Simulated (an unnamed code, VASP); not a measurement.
## Mn: VASP beside the unnamed code

```
Mn
1.0
     0.00000    1.89659    1.89659
     1.89659    0.00000    1.89659
     1.89659    1.89659    0.00000
Mn
1
Direct
  0.00000 0.00000 0.00000
```

Alike in both runs: task relaxation of cell and atoms; functional PBEsol; k mesh 8 × 8 × 8; occupations gaussian, width 0.1 eV; collinear spin.

|  | VASP | unnamed code |
| --- | --- | --- |
| version | VASP 6.6.1 | unnamed code |
| potentials or method | VASP PAW PBE potentials, release 64 (Mn_pv), cutoff 600 eV | scalar-relativistic, plane waves, PAW |
| valence electrons in the cell | 13 | 15 |

|  | VASP | unnamed code | unnamed code less VASP |
| --- | --- | --- | --- |
| gap on the k mesh at the Fermi level, each at its own relaxed structure (eV) | none | none | - |
| net moment per atom (μB) | 0.00 | 0.00 | 0.000 |
| relaxed volume (Å³/atom) | 10.35 | 10.33 | -0.014 |
| relaxed cell length with the largest relative difference (Å) | 2.446 | 2.445 | -0.0011 |

VASP's potentials were made for PBE, not for PBEsol. A gap of «none» marks a metal or a gap that the smearing closes. VASP's potentials hold 13 valence electrons a cell and the unnamed code's 15, so a difference there can come from the potentials and not from the codes. The unnamed code's warnings: seeded moment not kept.

Noted on VASP's run: the volume moved by over 15 %.

Run times:

|  | VASP | unnamed code |
| --- | --- | --- |
| wall time | not given | 9.8 s |
| run on | 1 core | 1 thread |
| processor | Intel Xeon Platinum 8488C (Sapphire Rapids) | Arm Neoverse V1 |
| launch command | `mpirun -np 1 vasp_std > vasp.out` | `dft run input.yaml --threads 1 --pin off --max-ram 2560MiB --backend cpu --events-out ev --progress --plain --runs-dir out` |

Each time is that of a single run on a shared host, so it is rough. The unnamed code's time covers its whole relaxation, of 5 steps. The unnamed code was a development build.
